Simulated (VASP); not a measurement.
# B3P3H: single point with PBE

The system is B3P3H, a wire with vacuum.

```xyz
14
Lattice="26.5000 0.0000 0.0000 0.0000 9.3000 0.0000 0.0000 0.0000 3.2185" Properties=species:S:1:pos:R:3 pbc="T T T"
B     6.8554    4.6500    3.2185
B     9.6408    4.6500    1.6093
B    12.4242    4.6500    3.2185
B    15.2080    4.6500    1.6093
B    17.9947    4.6500    3.2185
B    20.7810    4.6500    1.6093
P     5.9884    4.6500    1.6093
P     8.7221    4.6500    0.0000
P    11.4995    4.6500    1.6093
P    14.2819    4.6500    0.0000
P    17.0669    4.6500    1.6093
P    19.8621    4.6500    0.0000
H    21.9764    4.6500    1.6093
H     4.5786    4.6500    1.6093
```

```json
{"Program": "VASP 6.6.1", "Task": "single point", "Functional": "PBE", "Potentials or basis": "VASP PAW PBE potentials, release 64 (B, P, H)", "Cutoff": "520 eV", "k mesh": "1 × 1 × 17", "Occupations": "gaussian, width 0.05 eV", "Spin": "collinear spin", "Starting moments": "[1.0, 0.0, 0.0, 0.0, 0.0, 1.0, 1.0, 0.0, 0.0, 0.0, 0.0, 1.0, 0.0, 0.0] μB"}
```

```json
{
  "Largest force": "0.039 eV/Å",
  "Band gap on the k mesh": "1.18 eV",
  "Net moment": "0.00 μB per cell",
  "Valence electrons inside the program's atomic spheres": "B 1.96, 1.94, 1.93 (each value once); P 2.63, 2.61, 2.62 (each value once); H 0.63, 0.59"
}
```

Forces in eV/Å, atoms in the order of the input:
```
B    0.001  0.000  0.000
B    0.001  0.000  0.000
B   -0.001  0.000  0.000
B   -0.001  0.000  0.000
B    0.003  0.000  0.000
B   -0.020  0.000  0.000
P   -0.022  0.000  0.000
P   -0.003  0.000  0.000
P    0.000  0.000  0.000
P    0.001  0.000  0.000
P   -0.001  0.000  0.000
P   -0.004  0.000  0.000
H    0.007  0.000  0.000
H    0.039  0.000  0.000
```

Levels at points of the mesh, in eV from the valence-band top:
Spin up:
```csv
k point,band 22,band 23,band 24,band 25,band 26,band 27,band 28,band 29
"(0.00, 0.00, 0.00)",-1.85,-1.79,-1.63,-1.19,2.01,2.95,2.99,3.16
```
Spin down:
```csv
k point,band 23,band 24,band 25,band 26,band 27,band 28
"(0.00, 0.00, 0.00)",-1.79,-1.63,-1.19,2.01,2.95,2.99
```

Run time: 28 min on 1 thread of AMD EPYC 9755 128-Core Processor (shared host), peak memory 1.2 GiB.
